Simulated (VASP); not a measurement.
Runs of VASP 6.6.1 on SrO. The structure is that of space group P6_3/mmc (No. 194), or close to it. The cells are those of the table. 

```csv
task,level,cell,k mesh,cutoff (eV),smearing,grid for exact exchange (PRECFOCK),share of exact exchange,gap on the mesh (eV),pressure (GPa)
single point,r2SCANh,"a = 4.270, b = 4.270, c = 5.144 Å, angles 90.0, 90.0, 120.0°, 4 atoms",6 × 6 × 4,520,gaussian 0.01 eV,Normal,0.1,(a),0.1
single point,r2SCAN,"a = 4.270, b = 4.270, c = 5.144 Å, angles 90.0, 90.0, 120.0°, 4 atoms",12 × 12 × 6,520,gaussian 0.01 eV,-,-,3.02,0.5
relaxation of cell and atoms,r2SCAN,"relaxed from a = 4.290, b = 4.290, c = 5.185 Å, angles 90.0, 90.0, 120.0°, 4 atoms",6 × 6 × 4,600,fermi-dirac 0.02 eV,-,-,3.01,0.0
single point,PBE0,"a = 4.270, b = 4.270, c = 5.144 Å, angles 90.0, 90.0, 120.0°, 4 atoms",6 × 6 × 4,520,gaussian 0.01 eV,Normal,0.25,(b),0.1
```

Alike in all rows: potentials or basis VASP PAW PBE potentials, release 64 (Sr_sv, O); no spin polarisation.

Task: Fill in the values left out.

Result: (a) 3.76; (b) 4.69.

Caveats: the PAW data sets were made with another functional, which shifts forces and pressure a little.

A k mesh can miss the band edges, and the runs leave out spin-orbit coupling on Sr.

Wall-clock times with 4 atoms in the input: r2SCAN single point, 11 min on one MPI rank; r2SCAN cell relaxation, 15 min on one MPI rank; r2SCANh single point, 34 min on 4 MPI ranks; PBE0 single point, 36 min on 4 MPI ranks. They ran on Intel Xeon 6975P-C (Granite Rapids) or virtual AMD Turin. Each time covers all that its run computed. The hosts were shared, so the times are rough.
